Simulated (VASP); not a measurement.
AlNi3: single point with PBEsol

The system is AlNi3.

```
Al Ni
1.0
     3.53686    0.00000    0.00000
     0.00000    3.53686    0.00000
     0.00000    0.00000    3.53686
Al Ni
1 3
Direct
  0.00000 0.00000 0.00000
  0.00000 0.50000 0.50000
  0.50000 0.00000 0.50000
  0.50000 0.50000 0.00000
```

```yaml
Program: VASP 6.6.1
Task: single point
Functional: PBEsol
Potentials_or_basis: VASP PAW PBE potentials, release 64 (Al, Ni)
Cutoff: 520 eV
k_mesh: 12 × 12 × 12
Occupations: gaussian, width 0.1 eV
Spin: collinear spin, ferromagnetic start
Starting_moments: "[0.0, 0.28, 0.28, 0.28] μB"
Dipole_correction: no
Further_INCAR_settings: ALGO = Normal; EDIFF = 1e-07; NBANDS = 28
```

```json
{
  "Pressure": "-2.8 GPa",
  "Net moment": "0.67 μB per cell",
  "Site moments": "Al -0.01; Ni +0.24 μB",
  "Valence electrons inside the program's atomic spheres": "Al 0.81; Ni 9.43"
}
```

Levels at points of the mesh, in eV from the Fermi level:
Spin up:
| k point | band 13 | band 14 | band 15 | band 16 | band 17 | band 18 | band 19 | band 20 | band 21 | band 22 |
| --- | --- | --- | --- | --- | --- | --- | --- | --- | --- | --- |
| (0.00, 0.00, 0.00) | -0.24 | -0.05 | -0.05 | -0.05 | 0.87 | 0.87 | 0.87 | 6.66 | 6.66 | 7.49 |
| (0.50, 0.00, 0.00) | -1.23 | -1.17 | -1.05 | -0.49 | -0.05 | 5.61 | 5.61 | 5.63 | 5.63 | 6.51 |
| (0.50, 0.50, 0.00) | -1.31 | -1.20 | -0.98 | -0.97 | -0.57 | 0.88 | 0.88 | 8.24 | 8.24 | 8.31 |
| (0.50, 0.50, 0.50) | -1.30 | -1.07 | -1.07 | -0.23 | -0.23 | -0.23 | -0.23 | 3.54 | 4.10 | 4.10 |
Spin down:
```
           k point  band 14  band 15  band 16  band 17  band 18  band 19
(0.00, 0.00, 0.00)     0.34     0.34     0.34     0.84     0.84     0.84
(0.50, 0.00, 0.00)    -0.95    -0.83    -0.30     0.34     5.66     5.66
(0.50, 0.50, 0.00)    -1.08    -0.78    -0.62    -0.44     1.15     1.15
(0.50, 0.50, 0.50)    -0.89    -0.89    -0.24     0.10     0.10     0.10
```

Wall time 110 s on 1 thread of Intel(R) Xeon(R) 6975P-C (Granite Rapids), on a shared host, peak memory 0.27 GiB.

Caveat: the PAW data sets were made with another functional, which shifts forces and pressure a little.
